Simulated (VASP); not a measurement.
Runs of VASP 6.6.1 on Pt. The structure is that of space group R-3m (No. 166), or close to it. The cells are those of the table. 

| cell | gap on the mesh (eV) | pressure (GPa) |
| --- | --- | --- |
| a = 3.038 Å, angles 53.8°, 1 atom | none | -12.0 |
| a = 2.590 Å, angles 67.1°, 1 atom | none | 40.5 |
| a = 2.530 Å, angles 70.9°, 1 atom | none | 55.5 |
| a = 2.870 Å, angles 53.5°, 1 atom | none | 41.3 |
| a = 2.758 Å, angles 66.7°, 1 atom | none | (a) |
| a = 3.116 Å, angles 51.0°, 1 atom | none | (b) |
| a = 2.949 Å, angles 50.4°, 1 atom | none | 58.8 |

Alike in all rows: task single point; level PBE; potentials or basis VASP PAW PBE potentials, release 64 (Pt); no spin polarisation; k mesh 20 × 20 × 20; cutoff (eV) 520; smearing gaussian 0.15 eV.

Q: Fill in the values left out.

A: (a) -12.2; (b) -4.2.

Caveats: spin-orbit coupling is left out, which moves the levels of the heavy elements; the cell stands under pressure (at least some runs); the cell stands under tension (at least some runs).

A k mesh can miss the band edges, and the runs leave out spin-orbit coupling on Pt.

A gap of «none» marks levels without a gap at the run's occupations.

Cost: 7 timed runs behind this (PBE single point) took 85 s to 1.9 min of wall time each (median 1.8 min), on one MPI rank of Intel Xeon Platinum 8259CL (Skylake/Cascade Lake). Launch command: `mpirun -np 1 vasp_std > vasp.out`. The hosts were shared with other jobs, which can slow a run.
